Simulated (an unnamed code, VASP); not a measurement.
# One calculation of Re, two programs

```xyz
2
Lattice="0.0000 2.8264 2.8264 2.8264 0.0000 2.8264 2.8264 2.8264 0.0000" Properties=species:S:1:pos:R:3 pbc="T T T"
Re    2.8264    2.8264    2.8264
Re    4.2397    4.2397    4.2397
```

Alike in both runs: functional PBE; k mesh 6 × 6 × 6; occupations gaussian, width 0.1 eV; no spin polarisation.

The unnamed code relaxed the structure, and its values are those at the end. VASP's run is a single point on that final structure, the one shown.

|  | VASP | unnamed code |
| --- | --- | --- |
| version | VASP 6.6.1 | unnamed code |
| potentials or method | VASP PAW PBE potentials, release 64 (Re) | scalar-relativistic, plane waves, PAW |
| plane-wave cutoff (eV) | 600 | 420 |
| valence electrons in the cell | 14 | 30 |

The unnamed code gave:

* gap on the k mesh at the Fermi level (eV): none
* pressure (GPa): 0.0

**Question.** Estimate VASP's values.

**Answer.** gap on the k mesh at the Fermi level (eV): none; pressure (GPa): -1.6.

A gap of «none» marks a metal or a gap that the smearing closes. The functional is the same, so the differences come from potentials, cutoffs and numerics. VASP's potentials hold 14 valence electrons a cell and the unnamed code's 30, so a difference there can come from the potentials and not from the codes.

Spin-orbit coupling is off throughout.
